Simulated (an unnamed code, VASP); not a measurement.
One calculation of Ni, two programs

```
Ni
1.0
     0.00000    1.73807    1.73807
     1.73807    0.00000    1.73807
     1.73807    1.73807    0.00000
Ni
1
Direct
  0.00000 0.00000 0.00000
```

Alike in both runs: task relaxation of cell and atoms; functional r2SCAN; k mesh 21 × 21 × 21; occupations fermi-dirac, width 0.1 eV; collinear spin.

|  | VASP | unnamed code |
| --- | --- | --- |
| version | VASP 6.6.1 | unnamed code |
| potentials or method | VASP PAW PBE potentials, release 64 (Ni) | PAW with the unnamed code's default frozen-core files, scalar-relativistic |
| plane-wave cutoff (eV) | 660 | 500 |
| valence electrons in the cell | 10 | 18 |

|  | VASP | unnamed code | unnamed code less VASP |
| --- | --- | --- | --- |
| net moment per atom (μB) | 0.71 | 0.73 | +0.016 |
| size of the moment on the site where the two differ most (μB) | 0.73 | 0.80 | +0.063 |
| relaxed volume (Å³/atom) | 10.54 | 10.53 | -0.010 |
| relaxed length of the cell vector where the two differ most in proportion (Å) | 2.461 | 2.460 | -0.0008 |

VASP's potentials were made for PBE, not for r2SCAN. Site moments also hang on the region over which each program counts them. VASP's potentials hold 10 valence electrons a cell and the unnamed code's 18, so a difference there can come from the potentials and not from the codes.

How long it took:

|  | VASP | unnamed code |
| --- | --- | --- |
| wall time | not given | 33 s |
| run on | 1 core | 2 threads |
| processor | virtual AMD Turin | Arm Neoverse V1 |
| launch command | `mpirun -np 1 vasp_std > vasp.out` | `dft run input.yaml --threads 2 --pin off --max-ram 6144MiB --backend cpu --events-out ev --progress --plain --runs-dir out` |

Each run was timed once on a shared host, so it is rough. The unnamed code's time covers its whole relaxation, of 4 steps. The unnamed code was a development build.
